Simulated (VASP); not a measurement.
# Al2Ru in VASP: single point with PBEsol

Aim: the single point of Al2Ru with PBEsol.

Program: VASP 6.6.1. These are calculated values, not measurements. Logs are shortened: lines on timing, memory, paths and dates and some standing lists are left out, and cuts for length are marked.

## Step 1: The cell of the first run

The cell holds a slab with vacuum, 12 atoms: a = 3.121 Å, b = 4.755 Å, c = 25.776 Å, α = 90.00°, β = 90.00°, γ = 109.16°.

## Step 2: Single point, PBEsol

File INCAR:

```
ALGO = Normal ; DIPOL = 0.5 0.5 0.500
EDIFF = 1E-7 ; ENCUT = 520
GGA = PS ; IDIPOL = 3
ISIF = 2 ; ISMEAR = 0
ISYM = 0 ; LASPH = True
LCHARG = False ; LDIPOL = True
LREAL = False ; LWAVE = False
NBANDS = 52 ; NELM = 60
PREC = Accurate ; SIGMA = 0.1
```

File KPOINTS:

```
k-points
0
Gamma
  12 8 1
```

File POSCAR:

```
Al2Ru
1.0
    3.1213577632      0.0000000000      0.0000000000
   -1.5606788816      4.4914239899      0.0000000000
    0.0000000000      0.0000000000     25.7762462254
Al Ru
8 4
Direct
    0.4257238914      0.8504719755      0.2934427299
    0.8153079271      0.6300543644      0.3674603170
    0.5407307258      0.0810508041      0.4031944297
    0.9416130187      0.8832836703      0.4816443115
    0.6620977182      0.3241380324      0.5183556707
    0.0629802615      0.1263710071      0.5968055866
    0.7884029176      0.5773673608      0.6325397019
    0.1779869665      0.3569496843      0.7065572401
    0.1164221317      0.2319124232      0.3310085306
    0.2411200481      0.4821640498      0.4437814368
    0.3625908055      0.7252578033      0.5562185415
    0.4872888712      0.9755093912      0.6689915037
```

Potentials or basis: VASP PAW PBE potentials, release 64 (Al, Ru_pv).

On the command line:

```console
$ cat potpaw_PBE.64/Al/POTCAR potpaw_PBE.64/Ru_pv/POTCAR > POTCAR
$ mpirun -np 1 vasp_std > vasp.out
```

OUTCAR:

```text
EDIFF = 1E-7
   ENCUT = 520
   GGA = PS
   ISIF = 2
   ISMEAR = 0
   ISYM = 0
   LASPH = True
   LREAL = False
   NELM = 60
   PREC = Accurate

 ion  position               nearest neighbor table
   1  0.426  0.850  0.293-   9 2.51   9 2.51   2 2.66   2 2.66   9 2.94   3 3.01
   2  0.815  0.630  0.367-   9 2.55   9 2.55  10 2.60  10 2.60   3 2.63   1 2.66   1 2.66   3 2.72
                             3 2.72   9 2.86   4 3.16
   3  0.541  0.081  0.403-   9 2.52   9 2.52  10 2.60  10 2.60   2 2.63   4 2.70   4 2.70   2 2.72
                             2 2.72  10 2.89   1 3.01   5 3.16
   4  0.942  0.883  0.482-  10 2.58  11 2.58  11 2.58  10 2.58   5 2.68   5 2.69   5 2.69   3 2.70
                             3 2.70  10 2.86   2 3.16   6 3.16
   5  0.662  0.324  0.518-  11 2.58  10 2.58  10 2.58  11 2.58   4 2.68   4 2.69   4 2.69   6 2.70
                             6 2.70  11 2.86   7 3.16   3 3.16
   6  0.063  0.126  0.597-  12 2.52  12 2.52  11 2.60  11 2.60   7 2.63   5 2.70   5 2.70   7 2.72
                             7 2.72  11 2.89   8 3.01   4 3.16
   7  0.788  0.577  0.633-  12 2.55  12 2.55  11 2.60  11 2.60   6 2.63   8 2.66   8 2.66   6 2.72
                             6 2.72  12 2.86   5 3.16
   8  0.178  0.357  0.707-  12 2.51  12 2.51   7 2.66   7 2.66  12 2.94   6 3.01
   9  0.116  0.232  0.331-   1 2.51   1 2.51   3 2.52   3 2.52   2 2.55   2 2.55   2 2.86   1 2.94
                            10 3.12
  10  0.241  0.482  0.444-   4 2.58   5 2.58   5 2.58   4 2.58   2 2.60   2 2.60   3 2.60   3 2.60
                             4 2.86   3 2.89  11 3.10   9 3.12
  11  0.363  0.725  0.556-   5 2.58   4 2.58   4 2.58   5 2.58   7 2.60   7 2.60   6 2.60   6 2.60
                             5 2.86   6 2.89  10 3.10  12 3.12
  12  0.487  0.976  0.669-   8 2.51   8 2.51   6 2.52   6 2.52   7 2.55   7 2.55   7 2.86   8 2.94
                            11 3.12

IMPORTANT INFORMATION: All symmetrisations will be switched off!
NOSYMM: (Re-)initialisation of all symmetry stuff for point group C_1.

----------------------------------------------------------------------------------------

                                     Primitive cell

  volume of cell :     361.3660

  direct lattice vectors                    reciprocal lattice vectors
     3.121357763  0.000000000  0.000000000     0.320373400  0.111323269  0.000000000
    -1.560678882  4.491423990  0.000000000     0.000000000  0.222646538  0.000000000
     0.000000000  0.000000000 25.776246225     0.000000000  0.000000000  0.038795408

  length of vectors
     3.121357763  4.754851000 25.776246225     0.339163656  0.222646538  0.038795408

  position of ions in fractional coordinates (direct lattice)
     0.425723891  0.850471975  0.293442730
     0.815307927  0.630054364  0.367460317
     0.540730726  0.081050804  0.403194430
[... 143 lines left out ...]
   GGA     = PS    functional components
   LHFCALC =     F    Hartree Fock is set to
   AEXX    =    0.0000 exact exchange contribution
   IVDW    =     0    specifies the selected vdW correction
   LEPSILON=     F    determine dielectric tensor
   LRPA    =     F    only Hartree local field effects (RPA)
 non-spin polarized calculation
 Gauss-broadening in eV      SIGMA  =   0.10
  energy-cutoff  :      520.00
  volume of cell :      361.37
 maximum number of plane-waves:      9798
   NGX = 11   NGY = 17   NGZ = 95

 dipolmoment           0.000000      0.000000     -0.000013 electrons x Angstroem

 number of electron      80.0000002 magnetization

 dipolmoment           0.000000      0.000000      0.000002 electrons x Angstroem

 Free energy of the ion-electron system (eV)
  ---------------------------------------------------
  ext. energy  EPLUGINS =         0.00000000
  ---------------------------------------------------
  free energy    TOTEN  =       -76.98295880 eV

  energy without entropy =      -76.96002410  energy(sigma->0) =      -76.97149145

 E-fermi :   2.3390     XC(G=0):  -6.3289

 val. band max:        2.3313797985   @ k =   0.3333   0.1250   0.0000
 cond. band min:       2.3411378446   @ k =   0.3333   0.1250   0.0000
 fundamental gap:      0.0097580460
 Fermi energy:         2.3390378361

 k-point     1 :       0.0000    0.0000    0.0000
  band No.  band energies     occupation
      1     -40.0056      2.00000
      2     -39.9337      2.00000
      3     -39.9117      2.00000
      4     -39.9052      2.00000
      5     -39.8298      2.00000
      6     -39.8230      2.00000
[... 1309 lines left out ...]
     51       6.7448      0.00000
     52       7.0574      0.00000

 [... further k-points ...]

------------------------ aborting loop because EDIFF is reached ----------------------------------------

 vacuum level on the upper side and lower side of the slab       (xc-potential included)        -0.079        -0.078

  FORCE on cell =-STRESS in cart. coord.  units (eV):
  Direction    XX          YY          ZZ          XY          YZ          ZX
  --------------------------------------------------------------------------------------
  -------------------------------------------------------------------------------------
  Total       -2.9940835     -6.1292535      0.0796614     -0.0087823     -0.0004854      0.0000370
  in kB      -13.2747765    -27.1750837      0.3531924     -0.0389379     -0.0021522      0.0001639
  external PRESSURE =     -13.3655559 kB  Pullay stress =       0.0000000 kB

 VOLUME and BASIS-vectors are now :
 -----------------------------------------------------------------------------
  energy-cutoff  :      520.00
  volume of cell :      361.37
      direct lattice vectors                 reciprocal lattice vectors
     3.121357763  0.000000000  0.000000000     0.320373400  0.111323269  0.000000000
    -1.560678882  4.491423990  0.000000000     0.000000000  0.222646538  0.000000000
     0.000000000  0.000000000 25.776246225     0.000000000  0.000000000  0.038795408

 POSITION                                       TOTAL-FORCE (eV/Angst)
 -----------------------------------------------------------------------------------
      0.00152      3.81983      7.56385        -0.000122     -0.004184     -0.008496
      1.56156      2.82984      9.47175         0.000209      0.001054      0.002151
      1.56132      0.36403     10.39284        -0.000058     -0.006585      0.008542
      1.56059      3.96720     12.41498         0.000012      0.002664     -0.000296
      1.56077      1.45584     13.36126        -0.000022     -0.002660      0.000302
     -0.00064      0.56759     15.38341         0.000044      0.006586     -0.008540
      1.55980      2.59320     16.30450        -0.000219     -0.001045     -0.002150
     -0.00152      1.60321     18.21239         0.000110      0.004192      0.008507
      0.00145      1.04162      8.53216        -0.000042      0.007518     -0.010995
      0.00012      2.16560     11.43902        -0.000221     -0.000033     -0.003377
     -0.00012      3.25744     14.33723         0.000271      0.000029      0.003360
     -0.00145      4.38143     17.24409         0.000036     -0.007536      0.010993
 -----------------------------------------------------------------------------------
    total drift:                                0.000070     -0.000016     -0.000019

  FREE ENERGIE OF THE ION-ELECTRON SYSTEM (eV)
  ---------------------------------------------------
  free  energy   TOTEN  =       -76.9829587951 eV

  energy  without entropy=      -76.9600240970  energy(sigma->0) =      -76.97149145

 vacuum level on the upper side and lower side of the slab         6.608         6.609
```

stdout:

```text
POSCAR found type information on POSCAR AlRu
 POSCAR found :  2 types and      12 ions
 scaLAPACK will be used
 -----------------------------------------------------------------------------
|                                                                             |
|                                                                             |
|     You enforced a specific xc type in the INCAR file but a different       |
[... 22 lines left out ...]
 -----------------------------------------------------------------------------

 POSCAR, INCAR and KPOINTS ok, starting setup
 FFT: planning ... GRIDC
 FFT: planning ... GRID_SOFT
 FFT: planning ... GRID
 WAVECAR not read
 entering main loop
```

Wall time 31 min (1 thread of Intel Xeon 8259CL, shared host); peak memory 0.86 GiB.

Results:

```yaml
Free_energy: -76.9830 eV
Largest_force: 0.013 eV/Å
Band_gap_on_the_k_mesh: zero (bands 40 and 41 overlap by 0.84 eV)
```

Forces on the atoms (eV/Å):
```
Al   0.000 -0.004 -0.008
Al   0.000  0.001  0.002
Al   0.000 -0.007  0.009
Al   0.000  0.003  0.000
Al   0.000 -0.003  0.000
Al   0.000  0.007 -0.009
Al   0.000 -0.001 -0.002
Al   0.000  0.004  0.009
Ru   0.000  0.008 -0.011
Ru   0.000  0.000 -0.003
Ru   0.000  0.000  0.003
Ru   0.000 -0.008  0.011
```

Caveat: the PAW data sets were made with another functional, which shifts forces and pressure a little.
